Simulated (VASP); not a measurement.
# Hf5Te (P4/mmm) in VASP: further runs

Runs on Hf5Te. Level: PBE. Tasks: single point, relaxation of cell and atoms.

All numbers are computed with VASP 6.6.1; they aren't measurements. Logs are shortened: lines on timing, memory, paths and dates and some standing lists are left out, and cuts for length are marked.

**1. The cell of the first run**

It takes space group P4/mmm (No. 123, tetragonal). Conventional cell: a = 6.823 Å, b = 6.823 Å, c = 3.367 Å, α = 90.00°, β = 90.00°, γ = 90.00°. Within 3.8 Å of Hf (site symmetry m2m) lie 8 Hf at 2.91 to 3.46 Å and 2 Te at 2.97 Å. Within 3.8 Å of Hf (site symmetry 4/mmm) lie 10 Hf at 2.91 to 3.37 Å. Within 3.9 Å of Te (site symmetry 4/mmm) lie 8 Hf at 2.97 Å and 2 Te at 3.37 Å.

The cell was generated, and may not be a known phase.

**2. Single point, PBE**

The input, INCAR:

```
ALGO = Fast
EDIFF = 1E-6
ENCUT = 520
GGA = PE
ISIF = 2
ISMEAR = 0
LASPH = T
LCHARG = F
LREAL = F
LWAVE = F
NBANDS = 37
NELM = 100
PREC = Accurate
SIGMA = 0.1
```

The input, KPOINTS:

```
k-points
0
Gamma
  4 4 6
```

The input, POSCAR:

```
Hf5Te
1.0
    6.8225161992      0.0000000000      0.0000000000
    0.0000000000      6.8225161992      0.0000000000
    0.0000000000      0.0000000000      3.3670961360
Hf Te
5 1
Direct
    0.7461670525      0.7461670525      0.5000000000
    0.2538329475      0.2538329475      0.5000000000
    0.2538329475      0.7461670525      0.5000000000
    0.7461670525      0.2538329475      0.5000000000
    0.5000000000      0.5000000000      0.0000000000
    0.0000000000      0.0000000000      0.0000000000
```

Potentials or basis: VASP PAW PBE potentials, release 64 (Hf_pv, Te).

Launch:

```bash
cat potpaw_PBE.64/Hf_pv/POTCAR potpaw_PBE.64/Te/POTCAR > POTCAR
mpirun -np 1 vasp_std > vasp.out
```

OUTCAR:

```text
EDIFF = 1E-6
   ENCUT = 520
   GGA = PE
   ISIF = 2
   ISMEAR = 0
   LASPH = T
   LREAL = F
   NELM = 100
   PREC = Accurate

 ion  position               nearest neighbor table
   1  0.746  0.746  0.500-   5 2.91   5 2.91   6 2.97   6 2.97   3 3.36   4 3.36   3 3.46   4 3.46

   2  0.254  0.254  0.500-   5 2.91   5 2.91   6 2.97   6 2.97   3 3.36   4 3.36   3 3.46   4 3.46

   3  0.254  0.746  0.500-   5 2.91   5 2.91   6 2.97   6 2.97   1 3.36   2 3.36   2 3.46   1 3.46

   4  0.746  0.254  0.500-   5 2.91   5 2.91   6 2.97   6 2.97   1 3.36   2 3.36   2 3.46   1 3.46

   5  0.500  0.500  0.000-   1 2.91   2 2.91   3 2.91   4 2.91   1 2.91   2 2.91   3 2.91   4 2.91

   6  0.000  0.000  0.000-   1 2.97   2 2.97   3 2.97   4 2.97   1 2.97   2 2.97   3 2.97   4 2.97

  LATTYP: Found a simple tetragonal cell.
 ALAT       =     6.8225161992
 C/A-ratio  =     0.4935270269

  Lattice vectors:

 A1 = (   6.8225161992,   0.0000000000,   0.0000000000)
 A2 = (   0.0000000000,   6.8225161992,   0.0000000000)
 A3 = (   0.0000000000,   0.0000000000,   3.3670961360)

Analysis of symmetry for initial positions (statically):
=====================================================================
 Subroutine PRICEL returns:
 Original cell was already a primitive cell.

 Routine SETGRP: Setting up the symmetry group for a
 simple tetragonal supercell.

 Subroutine GETGRP returns: Found 16 space group operations
 (whereof 16 operations were pure point group operations)
 out of a pool of 16 trial point group operations.

The static configuration has the point symmetry D_4h.

Analysis of symmetry for dynamics (positions and initial velocities):
=====================================================================
 Subroutine PRICEL returns:
 Original cell was already a primitive cell.

 Routine SETGRP: Setting up the symmetry group for a
 simple tetragonal supercell.

 Subroutine GETGRP returns: Found 16 space group operations
 (whereof 16 operations were pure point group operations)
 out of a pool of 16 trial point group operations.

The dynamic configuration has the point symmetry D_4h.

 Subroutine INISYM returns: Found 16 space group operations
 (whereof 16 operations are pure point group operations),
 and found     1 'primitive' translations

----------------------------------------------------------------------------------------

                                     Primitive cell

  volume of cell :     156.7273

  direct lattice vectors                    reciprocal lattice vectors
     6.822516199  0.000000000  0.000000000     0.146573489  0.000000000  0.000000000
     0.000000000  6.822516199  0.000000000     0.000000000  0.146573489  0.000000000
     0.000000000  0.000000000  3.367096136     0.000000000  0.000000000  0.296991817

  length of vectors
     6.822516199  6.822516199  3.367096136     0.146573489  0.146573489  0.296991817

  position of ions in fractional coordinates (direct lattice)
     0.746167052  0.746167052  0.500000000
     0.253832948  0.253832948  0.500000000
     0.253832948  0.746167052  0.500000000
     0.746167052  0.253832948  0.500000000
     0.500000000  0.500000000  0.000000000
     0.000000000  0.000000000  0.000000000

  ion indices of the primitive-cell ions
   primitive index   ion index
                 1           1
                 2           2
                 3           3
                 4           4
                 5           5
                 6           6

----------------------------------------------------------------------------------------

 KPOINTS: k-points

Automatic generation of k-mesh.
 Grid dimensions read from file:
 generate k-points for:    4    4    6

 Generating k-lattice:

  Cartesian coordinates                     Fractional coordinates (reciprocal lattice)
     0.036643372  0.000000000  0.000000000     0.250000000  0.000000000  0.000000000
     0.000000000  0.036643372  0.000000000     0.000000000  0.250000000  0.000000000
     0.000000000  0.000000000  0.049498636     0.000000000  0.000000000  0.166666667

  Length of vectors
     0.036643372  0.036643372  0.049498636

  Shift w.r.t. Gamma in fractional coordinates (k-lattice)
     0.000000000  0.000000000  0.000000000

 Subroutine IBZKPT returns following result:
 ===========================================

 Found     24 irreducible k-points:

 Following reciprocal coordinates:
            Coordinates               Weight
  0.000000  0.000000  0.000000      1.000000
  0.250000  0.000000  0.000000      4.000000
  0.500000  0.000000  0.000000      2.000000
  0.250000  0.250000  0.000000      4.000000
  0.500000  0.250000  0.000000      4.000000
  0.500000  0.500000  0.000000      1.000000
[... 16 lines left out ...]
  0.500000  0.250000  0.500000      4.000000
  0.500000  0.500000  0.500000      1.000000
   k-points           NKPTS =     24   k-points in BZ     NKDIM =     24   number of bands    NBANDS=     37
   number of dos      NEDOS =    301   number of ions     NIONS =      6
   total plane-waves  NPLWV =  81648
   dimension x,y,z NGX =    54 NGY =   54 NGZ =   28
   dimension x,y,z NGXF=   108 NGYF=  108 NGZF=   56
   ions per type =               5   1
   NGX,Y,Z   is equivalent  to a cutoff of  13.16, 13.16, 13.82 a.u.
   NGXF,Y,Z  is equivalent  to a cutoff of  26.32, 26.32, 27.65 a.u.
 SYSTEM =  unknown system
   PREC   = accura    normal or accurate (medium, high low for compatibility)
   ISTART =      0    job   : 0-new  1-cont  2-samecut
   ICHARG =      2    charge: 1-file 2-atom 10-const
   ISPIN  =      1    spin polarized calculation?
   LNONCOLLINEAR =      F non collinear calculations
   LSORBIT =      F    spin-orbit coupling
   LASPH  =      T    aspherical Exc in radial PAW
   ENCUT  =  520.0 eV  38.22 Ry    6.18 a.u.  12.69 12.69  6.26*2*pi/ulx,y,z
   NELM   =    100;   NELMIN=  2; NELMDL= -5     # of ELM steps
   EDIFF  = 0.1E-05   stopping-criterion for ELM
   LREAL  =      F    real-space projection
   EDIFFG = 0.1E-04   stopping-criterion for IOM
   NSW    =      0    number of steps for IOM
   IBRION =     -1    ionic relax: 0-MD 1-quasi-New 2-CG
   NFREE  =      0    steps in history (QN), initial steepest desc. (CG)
   ISIF   =      2    stress and relaxation
   ISYM   =      2    0-nonsym 1-usesym 2-fastsym
   POTIM  = 0.5000    time-step for ionic-motion
   TEBEG  =    0.0;   TEEND  =   0.0 temperature during run
   PSTRESS=    0.0 pullay stress
   NELECT =      56.0000    total number of electrons
   NUPDOWN=      -1.0000    fix difference up-down
   EMIN   =  10.00;   EMAX   =-10.00  energy-range for DOS
   EFERMI =   0.00;   METHOD = LEGACY
   ISMEAR =     0;   SIGMA  =   0.10  broadening in eV -4-tet -1-fermi 0-gaus
   EFERMI_NEDOS =   21; number of points for ismear=-14 and -15
   IALGO  =     68    algorithm
   IMIX   =      4    mixing-type and parameters
     AMIX     =   0.40;   BMIX     =  1.00
     AMIX_MAG =   1.60;   BMIX_MAG =  1.00
  volume/ion in A,a.u.               =      26.12       176.27
  Fermi-wavevector in a.u.,A,eV,Ry     =   1.161687  2.195271 18.361302  1.349518
  Thomas-Fermi vector in A             =   2.298257
   LORBIT       =      0    0 simple, 1 ext, 2 COOP (PROOUT), +10 PAW based schemes
   GGA     = PE    functional components
   LHFCALC =     F    Hartree Fock is set to
   AEXX    =    0.0000 exact exchange contribution
   IVDW    =     0    specifies the selected vdW correction
   LEPSILON=     F    determine dielectric tensor
   LRPA    =     F    only Hartree local field effects (RPA)
 non-spin polarized calculation
 RMM-DIIS sequential band-by-band and
 Gauss-broadening in eV      SIGMA  =   0.10
  energy-cutoff  :      520.00
  volume of cell :      156.73
 maximum number of plane-waves:      4262
 NGX is ok and might be reduce to    54

 number of electron      56.0000005 magnetization

 Free energy of the ion-electron system (eV)
  ---------------------------------------------------
  ext. energy  EPLUGINS =         0.00000000
  ---------------------------------------------------
  free energy    TOTEN  =       -50.17274265 eV

  energy without entropy =      -50.13785138  energy(sigma->0) =      -50.15529702

 E-fermi :   4.6270     XC(G=0): -10.3823

 val. band max:        4.6208655984   @ k =   0.5000   0.5000   0.3333
 cond. band min:       4.6370559480   @ k =   0.5000   0.5000   0.1667
 fundamental gap:      0.0161903496
 Fermi energy:         4.6269882359

 k-point     1 :       0.0000    0.0000    0.0000
  band No.  band energies     occupation
      1     -26.5150      2.00000
      2     -26.5150      2.00000
      3     -26.4802      2.00000
      4     -26.4618      2.00000
      5     -26.2812      2.00000
      6     -26.2812      2.00000
[... 29 lines left out ...]
     36       7.2254      0.00000
     37       7.9613      0.00000

 k-point     2 :       0.2500    0.0000    0.0000
  band No.  band energies     occupation
      1     -26.5286      2.00000
      2     -26.4828      2.00000
      3     -26.4633      2.00000
      4     -26.4380      2.00000
      5     -26.3074      2.00000
      6     -26.2845      2.00000
[... 29 lines left out ...]
     36       7.4057      0.00000
     37       7.6069      0.00000

 k-point     3 :       0.5000    0.0000    0.0000
  band No.  band energies     occupation
      1     -26.5368      2.00000
      2     -26.4564      2.00000
      3     -26.4316      2.00000
      4     -26.3742      2.00000
      5     -26.3690      2.00000
      6     -26.3305      2.00000
[... 29 lines left out ...]
     36       7.0199      0.00000
     37       7.7518      0.00000
[... 761 lines left out ...]
 k-point    23 :       0.5000    0.2500    0.5000
  band No.  band energies     occupation
      1     -26.5209      2.00000
      2     -26.4719      2.00000
      3     -26.4593      2.00000
      4     -26.4053      2.00000
      5     -26.4004      2.00000
      6     -26.3950      2.00000
[... 29 lines left out ...]
     36       6.9548      0.00000
     37       6.9833      0.00000

 k-point    24 :       0.5000    0.5000    0.5000
  band No.  band energies     occupation
      1     -26.4934      2.00000
      2     -26.4647      2.00000
      3     -26.4647      2.00000
      4     -26.4026      2.00000
      5     -26.3996      2.00000
      6     -26.3438      2.00000
[... 29 lines left out ...]
     36       6.6589      0.00000
     37       6.7074      0.00000

------------------------ aborting loop because EDIFF is reached ----------------------------------------

  FORCE on cell =-STRESS in cart. coord.  units (eV):
  Direction    XX          YY          ZZ          XY          YZ          ZX
  --------------------------------------------------------------------------------------
  -------------------------------------------------------------------------------------
  Total       -0.2591772     -0.2591772     -0.3729913      0.0000000     -0.0000000      0.0000000
  in kB       -2.6494926     -2.6494926     -3.8129806      0.0000000     -0.0000000      0.0000000
  external PRESSURE =      -3.0373219 kB  Pullay stress =       0.0000000 kB

 VOLUME and BASIS-vectors are now :
 -----------------------------------------------------------------------------
  energy-cutoff  :      520.00
  volume of cell :      156.73
      direct lattice vectors                 reciprocal lattice vectors
     6.822516199  0.000000000  0.000000000     0.146573489  0.000000000  0.000000000
     0.000000000  6.822516199  0.000000000     0.000000000  0.146573489  0.000000000
     0.000000000  0.000000000  3.367096136     0.000000000  0.000000000  0.296991817

 POSITION                                       TOTAL-FORCE (eV/Angst)
 -----------------------------------------------------------------------------------
      5.09074      5.09074      1.68355        -0.007416     -0.007416      0.000000
      1.73178      1.73178      1.68355         0.007416      0.007416     -0.000000
      1.73178      5.09074      1.68355         0.007416     -0.007416      0.000000
      5.09074      1.73178      1.68355        -0.007416      0.007416     -0.000000
      3.41126      3.41126      0.00000         0.000000      0.000000      0.000000
      0.00000      0.00000      0.00000         0.000000      0.000000      0.000000
 -----------------------------------------------------------------------------------
    total drift:                                0.000000      0.000000     -0.000000

  FREE ENERGIE OF THE ION-ELECTRON SYSTEM (eV)
  ---------------------------------------------------
  free  energy   TOTEN  =       -50.1727426549 eV

  energy  without entropy=      -50.1378513833  energy(sigma->0) =      -50.15529702
```

Wall time 3.2 min (1 thread of Intel Xeon Platinum 8259CL at 2.50GHz (Skylake/Cascade Lake), shared host); peak memory 0.33 GiB.

Results:

```
Free energy            : -50.1727 eV
Pressure               : -0.3 GPa
Largest force          : 0.010 eV/Å
Band gap on the k mesh : zero (bands 28 and 29 overlap by 0.89 eV)
```

Forces in eV/Å, atoms in the order of the input:
```
Hf  -0.007 -0.007  0.000
Hf   0.007  0.007  0.000
Hf   0.007 -0.007  0.000
Hf  -0.007  0.007  0.000
Hf   0.000  0.000  0.000
Te   0.000  0.000  0.000
```

Caveat: spin-orbit coupling is left out, which moves the levels of the heavy elements.

**3. Single point, PBE**

This run uses another cell than the first one, of 26.21 Å³/atom.

The input, INCAR:

```
ALGO = Normal
EDIFF = 1E-6
ENCUT = 520
GGA = PE
ISIF = 2
ISMEAR = 0
LASPH = T
LCHARG = T
LELF = T
LREAL = F
LVHAR = T
LWAVE = F
NBANDS = 37
NELM = 80
PREC = Accurate
SIGMA = 0.1
```

The input, KPOINTS:

```
k-points
0
Gamma
  4 4 4
```

The input, POSCAR:

```
Hf5Te
1.0
    6.8038884960      0.0000000000      0.0000000000
    0.0000000000      6.8038884960      0.0000000000
    0.0000000000      0.0000000000      3.3976696305
Hf Te
5 1
Direct
    0.7454927361      0.7454927361      0.5000000000
    0.2545072639      0.2545072639      0.5000000000
    0.2545072639      0.7454927361      0.5000000000
    0.7454927361      0.2545072639      0.5000000000
    0.5000000000      0.5000000000      0.0000000000
    0.0000000000      0.0000000000      0.0000000000
```

Potentials or basis: VASP PAW PBE potentials, release 64 (Hf_pv, Te).

Launch:

```bash
cat potpaw_PBE.64/Hf_pv/POTCAR potpaw_PBE.64/Te/POTCAR > POTCAR
mpirun -np 1 vasp_std > vasp.out
```

Run time: 1.8 min. Hardware: 1 thread of Intel Xeon Platinum 8259CL at 2.50GHz (Skylake/Cascade Lake), shared host; peak memory 0.31 GiB.

The run converged. Its results:

- Free energy: -50.0920 eV
- Pressure: -0.3 GPa
- Largest force: 0.012 eV/Å
- Band gap on the k mesh: zero (bands 28 and 29 overlap by 0.89 eV)

Forces in eV/Å, atoms in the order of the input:
```
Hf  -0.008 -0.008  0.000
Hf   0.008  0.008  0.000
Hf   0.008 -0.008  0.000
Hf  -0.008  0.008  0.000
Hf   0.000  0.000  0.000
Te   0.000  0.000  0.000
```

Levels at points of the mesh, in eV from the Fermi level:
```
           k point  band 24  band 25  band 26  band 27  band 28  band 29  band 30  band 31  band 32  band 33
(0.00, 0.00, 0.00)    -1.19    -1.13    -0.76    -0.76    -0.43    -0.43     0.38     0.38     1.92     1.92
(0.50, 0.00, 0.00)    -1.24    -1.09    -1.07    -0.83    -0.75     0.30     0.68     1.41     1.41     1.60
(0.50, 0.50, 0.00)    -1.62    -1.15    -0.38    -0.37    -0.37     0.54     0.54     0.64     0.64     1.21
(0.00, 0.00, 0.50)    -1.77    -0.57    -0.37     0.10     0.46     0.46     1.12     1.12     1.97     1.97
(0.50, 0.00, 0.50)    -1.19    -0.90    -0.39    -0.04     0.06     0.08     0.12     0.30     1.05     1.53
(0.50, 0.50, 0.50)    -0.67    -0.58    -0.58    -0.22    -0.22    -0.10     0.27     0.72     0.72     0.84
```

Caveat: the k points lie up to 0.46 Å⁻¹ apart, too coarse for converged energies and pressures of a metal; spin-orbit coupling is left out, which moves the levels of the heavy elements.

**4. Single point, PBE**

This run uses another cell than the first one, of 27.31 Å³/atom.

The input, INCAR:

```
SYSTEM = Hf5Te
ALGO = Normal
EDIFF = 1E-6
ENCUT = 520
GGA = PE
ISIF = 2
ISMEAR = 0
LASPH = .TRUE.
LCHARG = .FALSE.
LREAL = .FALSE.
LWAVE = .FALSE.
NBANDS = 37
NELM = 100
PREC = Accurate
SIGMA = 0.1
```

The input, KPOINTS:

```
k-points
0
G
  4 4 4
  0 0 0
```

The input, POSCAR:

```
Hf5Te
1.0
    5.1619117900      0.0000000000      0.0000000000
    0.0000000000      5.1619117900      0.0000000000
    0.0000000000      0.0000000000      6.1502678500
Hf Te
5 1
Direct
    0.7155023900      0.7155023900      0.5000000000
    0.2844976100      0.2844976100      0.5000000000
    0.2844976100      0.7155023900      0.5000000000
    0.7155023900      0.2844976100      0.5000000000
    0.5000000000      0.5000000000      0.0000000000
    0.0000000000      0.0000000000      0.0000000000
```

Launch:

```bash
cat potpaw_PBE.64/Hf_pv/POTCAR potpaw_PBE.64/Te/POTCAR > POTCAR
mpirun -np 1 vasp_std > vasp.out
```

Run time: 94 s. Hardware: 1 thread of Intel Xeon Platinum 8259CL at 2.50GHz (Skylake/Cascade Lake), shared host; peak memory 0.3 GiB.

It converged, with:

```
Free energy            : -40.9953 eV
Pressure               : 10.6 GPa
Largest force          : 9.364 eV/Å
Band gap on the k mesh : zero (bands 28 and 29 overlap by 0.75 eV)
```

Forces on the atoms (eV/Å):
```
Hf   6.621  6.621  0.000
Hf  -6.621 -6.621  0.000
Hf  -6.621  6.621  0.000
Hf   6.621 -6.621  0.000
Hf   0.000  0.000  0.000
Te   0.000  0.000  0.000
```

Stress tensor (GPa, compression positive):
```
 23.83   0.00   0.00
  0.00  23.83   0.00
  0.00   0.00 -15.85
```

Levels at points of the mesh, in eV from the Fermi level:
```tsv
k point	band 26	band 27	band 28	band 29	band 30	band 31
(0.00, 0.00, 0.00)	-0.82	-0.82	-0.33	-0.33	-0.06	0.40
(0.50, 0.00, 0.00)	-1.10	-1.06	0.03	0.40	0.92	0.95
(0.50, 0.50, 0.00)	-0.59	-0.59	0.43	0.87	1.00	1.21
(0.00, 0.00, 0.50)	-1.34	-0.88	-0.38	-0.20	-0.20	0.20
(0.50, 0.00, 0.50)	-0.90	-0.90	-0.29	0.57	0.78	1.05
(0.50, 0.50, 0.50)	0.13	0.17	0.17	0.40	0.40	1.10
```

Caveat: the stress differs along the axes, from -16 to 24 GPa; spin-orbit coupling is left out, which moves the levels of the heavy elements; forces of over 1 eV/Å act on the atoms, so gaps and moduli don't describe the material at rest.

(Continued in part 2 of 2.)

The gap in the log of VASP goes by the Fermi energy; the results here count the filled bands.